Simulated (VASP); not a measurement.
Sn2HO2: single point with PBE+D3(BJ)

Sn2HO2, a slab with vacuum:

```
CELL_PARAMETERS angstrom
3.82015 0.00030 0.00000
-0.00031 3.82015 0.00000
0.00000 0.00000 17.86304
ATOMIC_POSITIONS crystal
Sn 0.99995 0.99995 0.22393
Sn 0.49995 0.49995 0.35621
O 0.99995 0.49995 0.29007
O 0.49995 0.99995 0.29007
H 0.87495 0.87495 0.41330
```

```
Program                : VASP 6.6.1
Task                   : single point
Functional             : PBE
Dispersion             : D3(BJ)
Potentials or basis    : VASP PAW PBE potentials, release 64 (Sn_d, O, H)
Cutoff                 : 640 eV
k mesh                 : 7 × 7 × 1
Occupations            : gaussian, width 0.05 eV
Spin                   : collinear spin
Starting moments       : [0.0, 0.0, 0.0, 0.0, 1.0] μB
Dipole correction      : yes
Second try             : not_converged
Further INCAR settings : ALGO = Normal; EDIFF = 1e-06; NBANDS = 32; AMIX = 0.1; BMIX = 0.0001; NELMDL = -8
```

```
Largest force                                         : 0.905 eV/Å
Net moment                                            : -0.01 μB per cell
Valence electrons inside the program's atomic spheres : Sn 12.10, 12.00; O 5.00; H 0.43
Dispersion energy per atom                            : -0.130 eV
```

Forces in eV/Å, atoms in the order of the input:
```
Sn   0.023  0.023  0.151
Sn   0.518  0.518  0.532
O    0.048 -0.265 -0.346
O   -0.265  0.048 -0.346
H   -0.323 -0.323  0.010
```

Levels at points of the mesh, in eV from the Fermi level:
Spin up:
```tsv
k point	band 17	band 18	band 19	band 20	band 21	band 22	band 23	band 24
(0.00, 0.00, 0.00)	-2.68	-2.30	-2.29	-1.21	0.96	2.53	3.73	4.70
```
Spin down:
| k point | band 16 | band 17 | band 18 | band 19 | band 20 | band 21 | band 22 | band 23 | band 24 | band 25 |
| --- | --- | --- | --- | --- | --- | --- | --- | --- | --- | --- |
| (0.00, 0.00, 0.00) | -4.74 | -2.68 | -2.30 | -2.29 | -1.21 | 0.96 | 2.53 | 3.73 | 4.70 | 5.00 |

Wall time 120 s on 4 MPI ranks on Intel(R) Xeon(R) 6975P-C (Granite Rapids), on a shared host, peak memory 0.7 GiB a rank.

Caveat: spin-orbit coupling is left out, which moves the levels of the heavy elements.
